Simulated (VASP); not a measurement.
# ZrSi7 (P6/mmm) in VASP: further runs

Runs on ZrSi7. Level: PBE. Tasks: single point.

Everything below comes from runs of VASP 6.6.1. Logs are shortened: lines on timing, memory, paths and dates and some standing lists are left out, and cuts for length are marked.

**1. The cell of the first run**

Symmetry: P6/mmm, No. 191, hexagonal system. The conventional cell has a = 5.237 Å, b = 5.237 Å, c = 5.197 Å, α = 90.00°, β = 90.00°, γ = 120.00°. Within 3.4 Å of Zr (site symmetry 6/mmm) lie 14 Si at 2.60 to 2.95 Å. Si (site symmetry 2mm) has 8 Si at 2.46 to 2.89 Å and 2 Zr at 2.95 Å within 3.3 Å. Within 3.4 Å of Si (site symmetry 6/mmm) lie 2 Zr at 2.60 Å and 12 Si at 2.89 Å.

**2. Single point, PBE**

INCAR

```
SYSTEM = ZrSi7
  PREC = Accurate
  ENCUT = 500
  EDIFF = 1E-6
  ISMEAR = 0
  SIGMA = 0.2
  LREAL = .False.
  LASPH = .True.
  NELM = 120
  ALGO = Normal
  ISIF = 2
  LWAVE = .False.
  LCHARG = .False.
  GGA = PE
  NBANDS = 30
  GGA_COMPAT = .False.
```

KPOINTS

```
regular mesh
0
Gamma
  4 4 3
  0 0 0
```

POSCAR

```
ZrSi7
1.0
    5.2373022428      0.0000000000      0.0000000000
   -2.6186511214      4.5356367895      0.0000000000
    0.0000000000      0.0000000000      5.1965336437
Zr Si
1 7
Direct
    0.0000000000      0.0000000000      0.0000000000
    0.5000000000      0.0000000000      0.2629000060
    0.5000000000      0.5000000000      0.2629000060
    0.0000000000      0.5000000000      0.2629000060
    0.5000000000      0.0000000000      0.7370999940
    0.5000000000      0.5000000000      0.7370999940
    0.0000000000      0.5000000000      0.7370999940
    0.0000000000      0.0000000000      0.5000000000
```

Potentials or basis: VASP PAW PBE potentials, release 64 (Zr_sv, Si).

Launch:

```bash
cat potpaw_PBE.64/Zr_sv/POTCAR potpaw_PBE.64/Si/POTCAR > POTCAR
mpirun -np 1 vasp_std > vasp.out
```

OUTCAR:

```text
SYSTEM = ZrSi7
   PREC = Accurate
   ENCUT = 500
   EDIFF = 1E-6
   ISMEAR = 0
   LREAL = .False.
   LASPH = .True.
   NELM = 120
   ISIF = 2
   GGA = PE

 ion  position               nearest neighbor table
   1  0.000  0.000  0.000-   8 2.60   8 2.60   6 2.95   7 2.95   3 2.95   4 2.95   4 2.95   7 2.95
                             3 2.95   6 2.95   2 2.95   5 2.95   2 2.95   5 2.95
   2  0.500  0.000  0.263-   5 2.46   4 2.62   3 2.62   3 2.62   4 2.62   5 2.73   8 2.89   8 2.89
                             1 2.95   1 2.95
   3  0.500  0.500  0.263-   6 2.46   2 2.62   2 2.62   4 2.62   4 2.62   6 2.73   8 2.89   8 2.89
                             1 2.95   1 2.95
   4  0.000  0.500  0.263-   7 2.46   2 2.62   2 2.62   3 2.62   3 2.62   7 2.73   8 2.89   8 2.89
                             1 2.95   1 2.95
   5  0.500  0.000  0.737-   2 2.46   6 2.62   7 2.62   6 2.62   7 2.62   2 2.73   8 2.89   8 2.89
                             1 2.95   1 2.95
   6  0.500  0.500  0.737-   3 2.46   5 2.62   5 2.62   7 2.62   7 2.62   3 2.73   8 2.89   8 2.89
                             1 2.95   1 2.95
   7  0.000  0.500  0.737-   4 2.46   5 2.62   5 2.62   6 2.62   6 2.62   4 2.73   8 2.89   8 2.89
                             1 2.95   1 2.95
   8  0.000  0.000  0.500-   1 2.60   1 2.60   4 2.89   6 2.89   7 2.89   3 2.89   4 2.89   7 2.89
                             3 2.89   6 2.89   2 2.89   5 2.89   5 2.89   2 2.89

  LATTYP: Found a hexagonal cell.
 ALAT       =     5.2373022428
 C/A-ratio  =     0.9922157253

  Lattice vectors:

 A1 = (   5.2373022428,   0.0000000000,   0.0000000000)
 A2 = (  -2.6186511214,   4.5356367895,   0.0000000000)
 A3 = (   0.0000000000,   0.0000000000,   5.1965336437)

Analysis of symmetry for initial positions (statically):
=====================================================================
 Subroutine PRICEL returns:
 Original cell was already a primitive cell.

 Routine SETGRP: Setting up the symmetry group for a
 hexagonal supercell.

 Subroutine GETGRP returns: Found 24 space group operations
 (whereof 24 operations were pure point group operations)
 out of a pool of 24 trial point group operations.

The static configuration has the point symmetry D_6h.

Analysis of symmetry for dynamics (positions and initial velocities):
=====================================================================
 Subroutine PRICEL returns:
 Original cell was already a primitive cell.

 Routine SETGRP: Setting up the symmetry group for a
 hexagonal supercell.

 Subroutine GETGRP returns: Found 24 space group operations
 (whereof 24 operations were pure point group operations)
 out of a pool of 24 trial point group operations.

The dynamic configuration has the point symmetry D_6h.

 Subroutine INISYM returns: Found 24 space group operations
 (whereof 24 operations are pure point group operations),
 and found     1 'primitive' translations

----------------------------------------------------------------------------------------

                                     Primitive cell

  volume of cell :     123.4411

  direct lattice vectors                    reciprocal lattice vectors
     5.237302243  0.000000000  0.000000000     0.190937997  0.110238104  0.000000000
    -2.618651121  4.535636789  0.000000000     0.000000000  0.220476208  0.000000000
     0.000000000  0.000000000  5.196533644     0.000000000  0.000000000  0.192435971

  length of vectors
     5.237302243  5.237302243  5.196533644     0.220476208  0.220476208  0.192435971

  position of ions in fractional coordinates (direct lattice)
     0.000000000  0.000000000  0.000000000
     0.500000000  0.000000000  0.262900006
     0.500000000  0.500000000  0.262900006
     0.000000000  0.500000000  0.262900006
     0.500000000  0.000000000  0.737099994
     0.500000000  0.500000000  0.737099994
     0.000000000  0.500000000  0.737099994
     0.000000000  0.000000000  0.500000000

  ion indices of the primitive-cell ions
   primitive index   ion index
                 1           1
                 2           2
                 3           3
                 4           4
                 5           5
                 6           6
                 7           7
                 8           8

----------------------------------------------------------------------------------------

 KPOINTS: regular mesh

Automatic generation of k-mesh.
 Grid dimensions read from file:
 generate k-points for:    4    4    3

 Generating k-lattice:

  Cartesian coordinates                     Fractional coordinates (reciprocal lattice)
     0.047734499  0.027559526  0.000000000     0.250000000  0.000000000  0.000000000
     0.000000000  0.055119052  0.000000000     0.000000000  0.250000000  0.000000000
     0.000000000  0.000000000  0.064145324     0.000000000  0.000000000  0.333333333

  Length of vectors
     0.055119052  0.055119052  0.064145324

  Shift w.r.t. Gamma in fractional coordinates (k-lattice)
     0.000000000  0.000000000  0.000000000

 Subroutine IBZKPT returns following result:
 ===========================================

 Found      8 irreducible k-points:

 Following reciprocal coordinates:
            Coordinates               Weight
  0.000000  0.000000  0.000000      1.000000
  0.250000 -0.000000  0.000000      6.000000
  0.500000 -0.000000  0.000000      3.000000
  0.250000  0.250000  0.000000      6.000000
  0.000000  0.000000  0.333333      2.000000
  0.250000 -0.000000  0.333333     12.000000
  0.500000 -0.000000  0.333333      6.000000
  0.250000  0.250000  0.333333     12.000000
   k-points           NKPTS =      8   k-points in BZ     NKDIM =      8   number of bands    NBANDS=     30
   number of dos      NEDOS =    301   number of ions     NIONS =      8
   total plane-waves  NPLWV =  64000
   dimension x,y,z NGX =    40 NGY =   40 NGZ =   40
   dimension x,y,z NGXF=    80 NGYF=   80 NGZF=   80
   ions per type =               1   7
   NGX,Y,Z   is equivalent  to a cutoff of  12.70, 12.70, 12.80 a.u.
   NGXF,Y,Z  is equivalent  to a cutoff of  25.39, 25.39, 25.59 a.u.
 SYSTEM =  ZrSi7
   PREC   = accura    normal or accurate (medium, high low for compatibility)
   ISTART =      0    job   : 0-new  1-cont  2-samecut
   ICHARG =      2    charge: 1-file 2-atom 10-const
   ISPIN  =      1    spin polarized calculation?
   LNONCOLLINEAR =      F non collinear calculations
   LSORBIT =      F    spin-orbit coupling
   LASPH  =      T    aspherical Exc in radial PAW
   ENCUT  =  500.0 eV  36.75 Ry    6.06 a.u.   9.55  9.55  9.47*2*pi/ulx,y,z
   NELM   =    120;   NELMIN=  2; NELMDL= -5     # of ELM steps
   EDIFF  = 0.1E-05   stopping-criterion for ELM
   LREAL  =      F    real-space projection
   EDIFFG = 0.1E-04   stopping-criterion for IOM
   NSW    =      0    number of steps for IOM
   IBRION =     -1    ionic relax: 0-MD 1-quasi-New 2-CG
   NFREE  =      0    steps in history (QN), initial steepest desc. (CG)
   ISIF   =      2    stress and relaxation
   ISYM   =      2    0-nonsym 1-usesym 2-fastsym
   POTIM  = 0.5000    time-step for ionic-motion
   TEBEG  =    0.0;   TEEND  =   0.0 temperature during run
   PSTRESS=    0.0 pullay stress
   NELECT =      40.0000    total number of electrons
   NUPDOWN=      -1.0000    fix difference up-down
   EMIN   =  10.00;   EMAX   =-10.00  energy-range for DOS
   EFERMI =   0.00;   METHOD = LEGACY
   ISMEAR =     0;   SIGMA  =   0.20  broadening in eV -4-tet -1-fermi 0-gaus
   EFERMI_NEDOS =   21; number of points for ismear=-14 and -15
   IALGO  =     38    algorithm
   IMIX   =      4    mixing-type and parameters
     AMIX     =   0.40;   BMIX     =  1.00
     AMIX_MAG =   1.60;   BMIX_MAG =  1.00
  volume/ion in A,a.u.               =      15.43       104.13
  Fermi-wavevector in a.u.,A,eV,Ry     =   1.124454  2.124910 17.203156  1.264396
  Thomas-Fermi vector in A             =   2.261126
   LORBIT       =      0    0 simple, 1 ext, 2 COOP (PROOUT), +10 PAW based schemes
   GGA     = PE    functional components
   LHFCALC =     F    Hartree Fock is set to
   AEXX    =    0.0000 exact exchange contribution
   IVDW    =     0    specifies the selected vdW correction
   LEPSILON=     F    determine dielectric tensor
   LRPA    =     F    only Hartree local field effects (RPA)
 non-spin polarized calculation
 Gauss-broadening in eV      SIGMA  =   0.20
  energy-cutoff  :      500.00
  volume of cell :      123.44
 maximum number of plane-waves:      3187
 NGX is ok and might be reduce to    40

 number of electron      39.9999996 magnetization

 Free energy of the ion-electron system (eV)
  ---------------------------------------------------
  ext. energy  EPLUGINS =         0.00000000
  ---------------------------------------------------
  free energy    TOTEN  =       -46.18497190 eV

  energy without entropy =      -46.09896262  energy(sigma->0) =      -46.14196726

 E-fermi :  10.0776     XC(G=0): -11.1854

 val. band max:       10.0585652162   @ k =   0.2500   0.2500   0.3333
 cond. band min:      10.2489642807   @ k =   0.2500  -0.0000   0.0000
 fundamental gap:      0.1903990645
 Fermi energy:        10.0775700194

 k-point     1 :       0.0000    0.0000    0.0000
  band No.  band energies     occupation
      1     -38.9179      2.00000
      2     -17.0848      2.00000
      3     -17.0481      2.00000
      4     -17.0481      2.00000
      5      -3.5581      2.00000
      6       1.1945      2.00000
[... 22 lines left out ...]
     29      14.7443      0.00000
     30      15.0793      0.00000

 k-point     2 :       0.2500   -0.0000    0.0000
  band No.  band energies     occupation
      1     -38.9179      2.00000
      2     -17.0841      2.00000
      3     -17.0528      2.00000
      4     -17.0494      2.00000
      5      -3.1091      2.00000
      6       0.2635      2.00000
[... 190 lines left out ...]
 k-point     8 :       0.2500    0.2500    0.3333
  band No.  band energies     occupation
      1     -38.9177      2.00000
      2     -17.0917      2.00000
      3     -17.0552      2.00000
      4     -17.0519      2.00000
      5      -1.7582      2.00000
      6      -0.2918      2.00000
[... 22 lines left out ...]
     29      13.8520      0.00000
     30      13.9164      0.00000

------------------------ aborting loop because EDIFF is reached ----------------------------------------

  FORCE on cell =-STRESS in cart. coord.  units (eV):
  Direction    XX          YY          ZZ          XY          YZ          ZX
  --------------------------------------------------------------------------------------
  -------------------------------------------------------------------------------------
  Total       -0.2017444     -0.2017444     -0.0468269      0.0000000      0.0000000      0.0000000
  in kB       -2.6184994     -2.6184994     -0.6077795      0.0000000      0.0000000      0.0000000
  external PRESSURE =      -1.9482594 kB  Pullay stress =       0.0000000 kB

 VOLUME and BASIS-vectors are now :
 -----------------------------------------------------------------------------
  energy-cutoff  :      500.00
  volume of cell :      123.44
      direct lattice vectors                 reciprocal lattice vectors
     5.237302243  0.000000000  0.000000000     0.190937997  0.110238104  0.000000000
    -2.618651121  4.535636789  0.000000000     0.000000000  0.220476208  0.000000000
     0.000000000  0.000000000  5.196533644     0.000000000  0.000000000  0.192435971

 POSITION                                       TOTAL-FORCE (eV/Angst)
 -----------------------------------------------------------------------------------
      0.00000      0.00000      0.00000         0.000000     -0.000000      0.000000
      2.61865      0.00000      1.36617        -0.000000      0.000000      0.037799
      1.30933      2.26782      1.36617        -0.000000     -0.000000      0.037799
     -1.30933      2.26782      1.36617         0.000000     -0.000000      0.037799
      2.61865      0.00000      3.83036         0.000000      0.000000     -0.037799
      1.30933      2.26782      3.83036        -0.000000      0.000000     -0.037799
     -1.30933      2.26782      3.83036         0.000000     -0.000000     -0.037799
      0.00000      0.00000      2.59827         0.000000     -0.000000      0.000000
 -----------------------------------------------------------------------------------
    total drift:                                0.000000      0.000000      0.000000

  FREE ENERGIE OF THE ION-ELECTRON SYSTEM (eV)
  ---------------------------------------------------
  free  energy   TOTEN  =       -46.1849719035 eV

  energy  without entropy=      -46.0989626190  energy(sigma->0) =      -46.14196726
```

It took 32 s on 1 thread of Intel Xeon (Emerald Rapids), shared host; peak memory 0.24 GiB.

What came out:

| Quantity | Value |
| --- | --- |
| Free energy | -46.1850 eV |
| Pressure | -0.2 GPa |
| Largest force | 0.038 eV/Å |
| Band gap on the k mesh | zero (bands 20 and 21 overlap by 1.37 eV) |

Forces in eV/Å, atoms in the order of the input:
```
Zr   0.000  0.000  0.000
Si   0.000  0.000  0.038
Si   0.000  0.000  0.038
Si   0.000  0.000  0.038
Si   0.000  0.000 -0.038
Si   0.000  0.000 -0.038
Si   0.000  0.000 -0.038
Si   0.000  0.000  0.000
```

Caveat: the k points lie up to 0.40 Å⁻¹ apart, too coarse for converged energies and pressures of a metal.

**3. Single point, PBE**

This run uses another cell than the first one, of 29.89 Å³/atom.

INCAR

```
ALGO = Normal ; EDIFF = 1E-6
ENCUT = 500 ; GGA = PE
GGA_COMPAT = F ; ISIF = 2
ISMEAR = 0 ; LASPH = T
LCHARG = T ; LELF = T
LREAL = F ; LVHAR = T
LWAVE = F ; NBANDS = 30
NELM = 120 ; PREC = Accurate
SIGMA = 0.2
```

KPOINTS

```
k-points
0
Gamma
  3 3 3
```

POSCAR

```
ZrSi7
1.0
    7.2950882842      0.0000000035      0.0000000000
   -3.6475441452      6.3177317752      0.0000000000
    0.0000000000      0.0000000000      5.1879493433
Zr Si
1 7
Direct
    0.0000000000      0.0000000000      0.0000000000
    0.3504544479      0.0000000000      0.0000000000
    0.0000000000      0.3504544479      0.0000000000
    0.6495455521      0.6495455521      0.0000000000
    0.6495455521      0.0000000000      0.0000000000
    0.0000000000      0.6495455521      0.0000000000
    0.3504544479      0.3504544479      0.0000000000
    0.0000000000      0.0000000000      0.5000000000
```

Potentials or basis: VASP PAW PBE potentials, release 64 (Zr_sv, Si).

Launch:

```bash
cat potpaw_PBE.64/Zr_sv/POTCAR potpaw_PBE.64/Si/POTCAR > POTCAR
mpirun -np 1 vasp_std > vasp.out
```

It took 56 s on 1 thread of Intel Xeon 8481C, shared host; peak memory 0.33 GiB.

The run converged. Its results:

```
Free energy            : -39.3161 eV
Pressure               : 0.4 GPa
Largest force          : 0.012 eV/Å
Band gap on the k mesh : zero (bands 20 and 21 overlap by 0.89 eV)
```

Forces in eV/Å, atoms in the order of the input:
```
Zr   0.000  0.000  0.000
Si   0.012  0.000  0.000
Si  -0.006  0.011  0.000
Si  -0.006 -0.011  0.000
Si  -0.012  0.000  0.000
Si   0.006 -0.011  0.000
Si   0.006  0.011  0.000
Si   0.000  0.000  0.000
```

Stress tensor (GPa, compression positive):
```
0.60 0.00 0.00
0.00 0.60 0.00
0.00 0.00 0.03
```

Levels at points of the mesh, in eV from the Fermi level:
| k point | band 17 | band 18 | band 19 | band 20 | band 21 | band 22 | band 23 | band 24 |
| --- | --- | --- | --- | --- | --- | --- | --- | --- |
| (0.00, 0.00, 0.00) | -1.48 | -1.08 | -0.19 | -0.19 | 0.11 | 0.11 | 0.64 | 1.90 |

Caveat: the k points lie up to 0.40 Å⁻¹ apart, too coarse for converged energies and pressures of a metal.

**4. Single point, PBE**

This run uses another cell than the first one, of 15.38 Å³/atom.

INCAR

```
ALGO = Normal ; EDIFF = 1E-6
ENCUT = 500 ; GGA = PE
GGA_COMPAT = F ; ISIF = 2
ISMEAR = 0 ; LASPH = T
LCHARG = F ; LREAL = F
LWAVE = F ; NBANDS = 30
NELM = 120 ; PREC = Accurate
SIGMA = 0.1
```

KPOINTS

```
k-points
0
Gamma
  6 6 4
```

POSCAR

```
ZrSi7
1.0
    5.2240803437      0.0000000000      0.0000000000
   -2.6120401718      4.5241862890      0.0000000000
    0.0000000000      0.0000000000      5.2069990016
Zr Si
1 7
Direct
    0.0000000000      0.0000000000      0.5000000000
    0.5000000000      0.0000000000      0.7621949466
    0.0000000000      0.5000000000      0.7621949466
    0.5000000000      0.5000000000      0.7621949466
    0.5000000000      0.0000000000      0.2378050534
    0.0000000000      0.5000000000      0.2378050534
    0.5000000000      0.5000000000      0.2378050534
    0.0000000000      0.0000000000      0.0000000000
```

Launch:

```bash
cat potpaw_PBE.64/Zr_sv/POTCAR potpaw_PBE.64/Si/POTCAR > POTCAR
mpirun -np 1 vasp_std > vasp.out
```

Run time: 62 s. Hardware: 1 thread of Intel Xeon 8481C, shared host; peak memory 0.27 GiB.

It converged, with:

```yaml
Free_energy: -46.0866 eV
Pressure: -0.3 GPa
Largest_force: 0.226 eV/Å
Band_gap_on_the_k_mesh: zero (bands 20 and 21 overlap by 0.81 eV)
```

Forces in eV/Å, atoms in the order of the input:
```
Zr   0.000  0.000  0.000
Si   0.000  0.000 -0.226
Si   0.000  0.000 -0.226
Si   0.000  0.000 -0.226
Si   0.000  0.000  0.226
Si   0.000  0.000  0.226
Si   0.000  0.000  0.226
Si   0.000  0.000  0.000
```

Stress tensor (GPa, compression positive):
```
-1.70  0.00  0.00
 0.00 -1.70  0.00
 0.00  0.00  2.41
```

Levels at points of the mesh, in eV from the Fermi level:
```tsv
k point	band 18	band 19	band 20	band 21	band 22	band 23
(0.00, 0.00, 0.00)	-2.76	-2.39	-2.39	-0.26	1.17	1.17
(0.50, 0.00, 0.00)	-1.56	-1.09	-0.51	0.48	1.70	1.73
(0.00, 0.00, 0.50)	-3.36	-1.64	-0.28	1.77	1.77	2.94
(0.50, 0.00, 0.50)	-1.33	-0.79	-0.32	-0.22	0.03	0.23
```

**5. Overview**

```tsv
cell	k mesh	smearing	gap on the mesh (eV)	pressure (GPa)	largest force (eV/Å)
a = 5.237, b = 5.237, c = 5.197 Å, angles 90.0, 90.0, 120.0°, 8 atoms, atomic positions A	4 × 4 × 3	gaussian 0.2 eV	none	-0.2	0.04
a = 7.295, b = 7.295, c = 5.188 Å, angles 90.0, 90.0, 120.0°, 8 atoms, atomic positions B	3 × 3 × 3	gaussian 0.2 eV	none	0.4	0.01
a = 5.224, b = 5.224, c = 5.207 Å, angles 90.0, 90.0, 120.0°, 8 atoms, atomic positions C	6 × 6 × 4	gaussian 0.1 eV	none	-0.3	0.23
```

Alike in all rows: task single point; level PBE; potentials or basis VASP PAW PBE potentials, release 64 (Zr_sv, Si); no spin polarisation; cutoff (eV) 500.

Caveats: some runs use coarse meshes.

Absolute energies hang on the potentials; compare differences alone.

The gap in the log of VASP goes by the Fermi energy; the results here count the filled bands.